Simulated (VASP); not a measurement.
Here is a VASP 6.6.1 calculation.

INCAR

```
SYSTEM = Ag
PREC = Accurate
ENCUT = 520
EDIFF = 1E-6
ISMEAR = 0
SIGMA = 0.15
LREAL = .FALSE.
LASPH = .TRUE.
NELM = 60
ALGO = Fast
ISIF = 2
LWAVE = .FALSE.
LCHARG = .FALSE.
GGA = PS
NBANDS = 12
```

Contents of KPOINTS:

```
Automatic mesh
0
G
  26 26 26
  0 0 0
```

Contents of POSCAR:

```
Ag
1.0
   -1.6931851937      1.6931851937      1.6125573273
    1.6931851937     -1.6931851937      1.6125573273
    1.6931851937      1.6931851937     -1.6125573273
Ag
1
Direct
    0.0000000000      0.0000000000      0.0000000000
```

Potentials or basis: VASP PAW PBE potentials, release 64 (Ag).

Run with:

```console
$ cat potpaw_PBE.64/Ag/POTCAR > POTCAR
$ mpirun -np 1 vasp_std > vasp.out
```

(1) Predict the band gap on the k mesh.

(2) Estimate the pressure.

## Answers

(1) zero (an odd number of electrons rules out a gap without spin polarisation).

(2) -8.6 GPa.

Caveat: the cell differs from its parent crystal (strain +0.050 along x and y, +0.000 along z); the cell stands under tension; the PAW data sets were made with another functional, which shifts forces and pressure a little.

The PBEsol single point behind this took 72 s of wall time on one MPI rank of Intel Xeon 6975P-C (Granite Rapids). The host was shared with other jobs, which can slow a run.
